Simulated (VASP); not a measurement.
# H5C16 in VASP: single point with PBE

Aim: the single point of H5C16 with PBE.

Everything below comes from runs of VASP 6.6.1. Logs are shortened: lines on timing, memory, paths and dates and some standing lists are left out, and cuts for length are marked.

## (1) The cell of the first run

The cell holds a slab with vacuum, 21 atoms: a = 5.049 Å, b = 5.049 Å, c = 16.676 Å, α = 90.00°, β = 90.00°, γ = 60.00°.

## (2) Single point, PBE, collinear spin

Contents of INCAR:

```
SYSTEM = H5C16
PREC = Accurate ; ENCUT = 520
EDIFF = 1E-6 ; ISMEAR = -1
SIGMA = 0.05 ; LREAL = .FALSE.
LASPH = .TRUE. ; NELM = 200
ALGO = Normal ; ISIF = 2
LWAVE = .FALSE. ; LCHARG = .FALSE.
ISPIN = 2 ; MAGMOM = 0 0 0 0 0 0 0 0 0 0.06 0.09 0.06 0.06 0 0 0 0 0 0.33 0.33 0.33
LORBIT = 11 ; GGA = PE
NBANDS = 54 ; GGA_COMPAT = .FALSE.
NELMDL = -8
```

Contents of KPOINTS:

```
Automatic mesh
0
G
  3 3 1
  0 0 0
```

Contents of POSCAR:

```
H5C16
1.0
    5.0487420000      0.0000000000      0.0000000000
    2.5243710000      4.3723390000      0.0000000000
    0.0000000000      0.0000000000     16.6764260000
H C
5 16
Direct
    0.1666667848      0.1666666285      0.0599648870
    0.6666667848      0.1666666285      0.0599648870
    0.1666666285      0.6666667429      0.0599648870
    0.6666666285      0.6666667429      0.0599648870
    0.2333527884      0.7332713680      0.3445946991
    0.1666667848      0.1666666285      0.1259263226
    0.6666667848      0.1666666285      0.1259263226
    0.1666666285      0.6666667429      0.1259263226
    0.6666666285      0.6666667429      0.1259263226
   -0.1666666285      0.3333332571      0.1568253294
    0.3333333715      0.3333332571      0.1568253294
   -0.1666667848      0.8333333715      0.1568253294
    0.3333332152      0.8333333715      0.1568253294
   -0.1698684606      0.3301582974      0.2619969651
    0.3299131071      0.3344214618      0.2539308483
   -0.1656077765      0.8299532584      0.2539322874
    0.3352627989      0.8353263551      0.2478081934
    0.0116944842     -0.0147705839      0.2809261409
    0.4998960319     -0.0000697567      0.2741736149
   -0.0028497843      0.4971986390      0.2759731612
    0.4851842968      0.5117530914      0.2809101303
```

Potentials or basis: VASP PAW PBE potentials, release 64 (H, C).

The run is started by

```sh
cat potpaw_PBE.64/H/POTCAR potpaw_PBE.64/C/POTCAR > POTCAR
mpirun -np 1 vasp_std > vasp.out
```

OUTCAR:

```text
SYSTEM = H5C16
   PREC = Accurate
   ENCUT = 520
   EDIFF = 1E-6
   ISMEAR = -1
   LREAL = .FALSE.
   LASPH = .TRUE.
   NELM = 200
   ISIF = 2
   ISPIN = 2
   LORBIT = 11
   GGA = PE
   NELMDL = -8

 ion  position               nearest neighbor table
   1  0.167  0.167  0.060-   6 1.10
   2  0.667  0.167  0.060-   7 1.10
   3  0.167  0.667  0.060-   8 1.10
   4  0.667  0.667  0.060-   9 1.10
   5  0.233  0.733  0.345-
   6  0.167  0.167  0.126-   1 1.10  11 1.55  13 1.55  10 1.55
   7  0.667  0.167  0.126-   2 1.10  10 1.55  12 1.55  11 1.55
   8  0.167  0.667  0.126-   3 1.10  13 1.55  12 1.55  11 1.55
   9  0.667  0.667  0.126-   4 1.10  12 1.55  13 1.55  10 1.55
  10  0.833  0.333  0.157-   7 1.55   6 1.55   9 1.55  14 1.75
  11  0.333  0.333  0.157-   6 1.55   7 1.55   8 1.55  15 1.62
  12  0.833  0.833  0.157-   9 1.55   7 1.55   8 1.55  16 1.62
  13  0.333  0.833  0.157-  17 1.52   8 1.55   6 1.55   9 1.55
  14  0.830  0.330  0.262-  20 1.48  18 1.54  21 1.54  10 1.75
  15  0.330  0.334  0.254-  20 1.50  19 1.50  21 1.52  11 1.62
  16  0.834  0.830  0.254-  20 1.50  19 1.50  18 1.52  12 1.62
  17  0.335  0.835  0.248-  19 1.51  13 1.52  21 1.52  18 1.52
  18  0.012  0.985  0.281-  17 1.52  16 1.52  14 1.54
  19  0.500  1.000  0.274-  15 1.50  16 1.50  17 1.51
  20  0.997  0.497  0.276-  14 1.48  16 1.50  15 1.50
  21  0.485  0.512  0.281-  17 1.52  15 1.52  14 1.54

  LATTYP: Found a hexagonal cell.
 ALAT       =     5.0487421480
 C/A-ratio  =     3.3030853055

  Lattice vectors:

 A1 = (  -2.5243710000,  -4.3723390000,   0.0000000000)
 A2 = (   5.0487420000,   0.0000000000,   0.0000000000)
 A3 = (   0.0000000000,   0.0000000000,  16.6764260000)

Analysis of symmetry for initial positions (statically):
=====================================================================
 Subroutine PRICEL returns:
 Original cell was already a primitive cell.

 Routine SETGRP: Setting up the symmetry group for a
 hexagonal supercell.

 Subroutine GETGRP returns: Found  1 space group operations
 (whereof  1 operations were pure point group operations)
 out of a pool of 24 trial point group operations.

The static configuration has the point symmetry C_1 .

Analysis of symmetry for dynamics (positions and initial velocities):
=====================================================================
 Subroutine PRICEL returns:
 Original cell was already a primitive cell.

 Routine SETGRP: Setting up the symmetry group for a
 hexagonal supercell.

 Subroutine GETGRP returns: Found  1 space group operations
 (whereof  1 operations were pure point group operations)
 out of a pool of 24 trial point group operations.

The dynamic configuration has the point symmetry C_1 .

Analysis of structural, dynamic, and magnetic symmetry:
=====================================================================
 Subroutine PRICEL returns:
 Original cell was already a primitive cell.

 Routine SETGRP: Setting up the symmetry group for a
 hexagonal supercell.

 Subroutine GETGRP returns: Found  1 space group operations
 (whereof  1 operations were pure point group operations)
 out of a pool of 24 trial point group operations.

The overall configuration has the point symmetry C_1 .

 Subroutine INISYM returns: Found  1 space group operations
 (whereof  1 operations are pure point group operations),
 and found     1 'primitive' translations

----------------------------------------------------------------------------------------

                                     Primitive cell

  volume of cell :     368.1290

  direct lattice vectors                    reciprocal lattice vectors
     5.048742000  0.000000000  0.000000000     0.198069143 -0.114355268  0.000000000
     2.524371000  4.372339000  0.000000000     0.000000000  0.228710537  0.000000000
     0.000000000  0.000000000 16.676426000     0.000000000  0.000000000  0.059964887

  length of vectors
     5.048742000  5.048742148 16.676426000     0.228710544  0.228710537  0.059964887

  position of ions in fractional coordinates (direct lattice)
     0.166666785  0.166666629  0.059964887
     0.666666785  0.166666629  0.059964887
[... 78 lines left out ...]
   number of dos      NEDOS =    301   number of ions     NIONS =     21
   total plane-waves  NPLWV = 201600
   dimension x,y,z NGX =    40 NGY =   40 NGZ =  126
   dimension x,y,z NGXF=    80 NGYF=   80 NGZF=  252
   ions per type =               5  16
   NGX,Y,Z   is equivalent  to a cutoff of  13.17, 13.17, 12.56 a.u.
   NGXF,Y,Z  is equivalent  to a cutoff of  26.34, 26.34, 25.12 a.u.
 SYSTEM =  H5C16
   PREC   = accura    normal or accurate (medium, high low for compatibility)
   ISTART =      0    job   : 0-new  1-cont  2-samecut
   ICHARG =      2    charge: 1-file 2-atom 10-const
   ISPIN  =      2    spin polarized calculation?
   LNONCOLLINEAR =      F non collinear calculations
   LSORBIT =      F    spin-orbit coupling
   LASPH  =      T    aspherical Exc in radial PAW
   ENCUT  =  520.0 eV  38.22 Ry    6.18 a.u.   9.39  9.39 31.01*2*pi/ulx,y,z
   NELM   =    200;   NELMIN=  2; NELMDL= -8     # of ELM steps
   EDIFF  = 0.1E-05   stopping-criterion for ELM
   LREAL  =      F    real-space projection
   EDIFFG = 0.1E-04   stopping-criterion for IOM
   NSW    =      0    number of steps for IOM
   IBRION =     -1    ionic relax: 0-MD 1-quasi-New 2-CG
   NFREE  =      0    steps in history (QN), initial steepest desc. (CG)
   ISIF   =      2    stress and relaxation
   ISYM   =      2    0-nonsym 1-usesym 2-fastsym
   POTIM  = 0.5000    time-step for ionic-motion
   TEBEG  =    0.0;   TEEND  =   0.0 temperature during run
   PSTRESS=    0.0 pullay stress
   NELECT =      69.0000    total number of electrons
   NUPDOWN=      -1.0000    fix difference up-down
   EMIN   =  10.00;   EMAX   =-10.00  energy-range for DOS
   EFERMI =   0.00;   METHOD = LEGACY
   ISMEAR =    -1;   SIGMA  =   0.05  broadening in eV -4-tet -1-fermi 0-gaus
   EFERMI_NEDOS =   21; number of points for ismear=-14 and -15
   IALGO  =     38    algorithm
   IMIX   =      4    mixing-type and parameters
     AMIX     =   0.40;   BMIX     =  1.00
     AMIX_MAG =   1.60;   BMIX_MAG =  1.00
  volume/ion in A,a.u.               =      17.53       118.30
  Fermi-wavevector in a.u.,A,eV,Ry     =   0.936896  1.770476 11.942832  0.877773
  Thomas-Fermi vector in A             =   2.063952
   LORBIT       =     11    0 simple, 1 ext, 2 COOP (PROOUT), +10 PAW based schemes
   GGA     = PE    functional components
   LHFCALC =     F    Hartree Fock is set to
   AEXX    =    0.0000 exact exchange contribution
   IVDW    =     0    specifies the selected vdW correction
   LEPSILON=     F    determine dielectric tensor
   LRPA    =     F    only Hartree local field effects (RPA)
 spin polarized calculation
  energy-cutoff  :      520.00
  volume of cell :      368.13
 maximum number of plane-waves:      9916
 NGX is ok and might be reduce to    40

 number of electron      69.0000001 magnetization       1.0000359

 Free energy of the ion-electron system (eV)
  ---------------------------------------------------
  ext. energy  EPLUGINS =         0.00000000
  ---------------------------------------------------
  free energy    TOTEN  =      -155.94320972 eV

  energy without entropy =     -155.93014261  energy(sigma->0) =     -155.93667617

 E-fermi :  -0.3312     XC(G=0):  -4.7460

 val. band max:       -0.4341430107   @ k =  -0.3333   0.3333   0.0000
 cond. band min:      -0.2329204786   @ k =   0.3333   0.3333   0.0000
 fundamental gap:      0.2012225321
 Fermi energy:        -0.3311789255

 spin component 1

 k-point     1 :       0.0000    0.0000    0.0000
  band No.  band energies     occupation
      1     -20.9479      1.00000
      2     -18.2920      1.00000
      3     -15.9262      1.00000
      4     -15.7040      1.00000
      5     -15.4702      1.00000
      6     -14.7707      1.00000
[... 234 lines left out ...]
     45       6.3202      0.00000
     46       6.4598      0.00000
 Fermi energy:        -0.3311789255

 spin component 2

 k-point     1 :       0.0000    0.0000    0.0000
  band No.  band energies     occupation
      1     -20.8718      1.00000
      2     -18.2256      1.00000
      3     -15.8300      1.00000
      4     -15.6620      1.00000
      5     -15.4228      1.00000
      6     -14.5567      1.00000
[... 234 lines left out ...]
     45       6.5374      0.00000
     46       6.5600      0.00000
 [bands above 46 left out]

------------------------ aborting loop because EDIFF is reached ----------------------------------------

  FORCE on cell =-STRESS in cart. coord.  units (eV):
  Direction    XX          YY          ZZ          XY          YZ          ZX
  --------------------------------------------------------------------------------------
  -------------------------------------------------------------------------------------
  Total       -0.0398655     -3.3080959     -2.5837934      2.8355644     -0.1772321     -0.2875653
  in kB       -0.1735033    -14.3975530    -11.2452309     12.3409931     -0.7713526     -1.2515468
  external PRESSURE =      -8.6054290 kB  Pullay stress =       0.0000000 kB

 VOLUME and BASIS-vectors are now :
 -----------------------------------------------------------------------------
  energy-cutoff  :      520.00
  volume of cell :      368.13
      direct lattice vectors                 reciprocal lattice vectors
     5.048742000  0.000000000  0.000000000     0.198069143 -0.114355268  0.000000000
     2.524371000  4.372339000  0.000000000     0.000000000  0.228710537  0.000000000
     0.000000000  0.000000000 16.676426000     0.000000000  0.000000000  0.059964887

 POSITION                                       TOTAL-FORCE (eV/Angst)
 -----------------------------------------------------------------------------------
      1.26219      0.72872      1.00000        -0.051496      0.100927     -0.225653
      3.78656      0.72872      1.00000         0.043622      0.025247     -0.225206
      2.52437      2.91489      1.00000        -0.014595     -0.008389     -0.246791
      5.04874      2.91489      1.00000         0.061523     -0.094931     -0.225544
      3.02919      3.20611      5.74661         0.042534      0.021230     -0.095950
      1.26219      0.72872      2.10000         0.005120     -0.006278      1.572582
[... 13 lines left out ...]
      6.28947      2.17392      4.60225        -0.080473     -0.048414     -0.368915
      3.74143      2.23756      4.68458        -0.058911      0.071192      0.077290
 -----------------------------------------------------------------------------------
    total drift:                               -0.000306     -0.000174      0.000581

  FREE ENERGIE OF THE ION-ELECTRON SYSTEM (eV)
  ---------------------------------------------------
  free  energy   TOTEN  =      -155.9432097188 eV

  energy  without entropy=     -155.9301426148  energy(sigma->0) =     -155.93667617

 total charge

# of ion       s       p       d       tot
------------------------------------------
    1        0.647   0.044   0.000   0.691
    2        0.646   0.044   0.000   0.690
    3        0.650   0.044   0.000   0.693
    4        0.647   0.044   0.000   0.691
    5        0.431   0.019   0.000   0.450
    6        0.836   1.751   0.000   2.588
[... 13 lines left out ...]
   20        0.852   1.681   0.000   2.534
   21        0.838   1.643   0.000   2.481
--------------------------------------------------
tot         16.384  27.538   0.000  43.923

 magnetization (x)

# of ion       s       p       d       tot
------------------------------------------
    1        0.000  -0.000   0.000   0.000
    2        0.002   0.000   0.000   0.002
    3        0.006   0.000   0.000   0.006
    4        0.000  -0.000   0.000   0.000
    5        0.032  -0.005   0.000   0.026
    6       -0.002  -0.007   0.000  -0.010
[... 13 lines left out ...]
   20        0.036   0.350   0.000   0.386
   21       -0.019  -0.164   0.000  -0.183
--------------------------------------------------
tot          0.087   0.430   0.000   0.518
```

Wall time 21 min (1 thread of Oxide Virtual Turin-like, shared host); peak memory 0.64 GiB.

What came out:

```yaml
Free_energy: -155.9432 eV
Largest_force: 1.995 eV/Å
Band_gap_on_the_k_mesh: 0.20 eV (least direct gap 0.23 eV)
Net_moment: 1.00 μB per cell
Site_moments: H +0.00, +0.01, +0.03 (each value once); C -0.01, +0.01, -0.02, +0.04, +0.03, -0.00, -0.18, +0.42, +0.39 (each value once) μB
Valence_electrons_inside_the_program's_atomic_spheres: H 0.69, 0.45 (each value once); C 2.59, 2.48, 2.52, 2.58, 2.50, 2.56, 2.61, 2.53 (each value once)
```

Forces on the atoms (eV/Å):
```
H   -0.051  0.101 -0.226
H    0.044  0.025 -0.225
H   -0.015 -0.008 -0.247
H    0.062 -0.095 -0.226
H    0.043  0.021 -0.096
C    0.005 -0.006  1.573
C   -0.007 -0.004  1.851
C   -0.021 -0.012  1.311
C   -0.003  0.008  1.574
C   -0.232 -0.134 -0.733
C    0.042  0.105 -1.232
C    0.112 -0.015 -1.232
C    0.224  0.132 -1.978
C    0.022  0.015  0.230
C    0.042 -0.044  0.077
C   -0.020  0.058  0.078
C   -0.090 -0.054 -0.055
C    0.035 -0.085  0.069
C   -0.051 -0.029 -0.222
C   -0.080 -0.048 -0.369
C   -0.059  0.071  0.077
```

Caveat: the k points lie up to 0.48 Å⁻¹ apart; there is no dipole correction, which matters where the two faces differ.
